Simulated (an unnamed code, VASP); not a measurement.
**Ca in VASP and in the unnamed code**

```
CELL_PARAMETERS angstrom
3.86579 0.00000 0.00000
-1.93289 3.34787 0.00000
0.00000 0.00000 6.48973
ATOMIC_POSITIONS crystal
Ca 0.33333 0.66667 0.75000
Ca 0.66667 0.33333 0.25000
```

Alike in both runs: task single point; functional HSE06; k mesh 6 × 6 × 4; occupations gaussian, width 0.05 eV; no spin polarisation.

|  | VASP | unnamed code |
| --- | --- | --- |
| version | VASP 6.6.1 | unnamed code |
| potentials or method | VASP PAW PBE potentials, release 64 (Ca_sv) | scalar-relativistic, plane waves, PAW |
| plane-wave cutoff (eV) | 400 | 600 |
| valence electrons in the cell | 20 | 20 |

|  | VASP | unnamed code | unnamed code less VASP |
| --- | --- | --- | --- |
| gap on the k mesh at the Fermi level (eV) | none | none | - |
| pressure (GPa) | 0.9 | 0.9 | -0.01 |
| traceless stress, the component that is largest in VASP (GPa) | 0.09 | 0.09 | -0.005 |

A gap of «none» marks a metal or a gap that the smearing closes. The unnamed code's warnings: filled band counts differ across k points, stress exchange threshold loose, stress scf threshold loose.
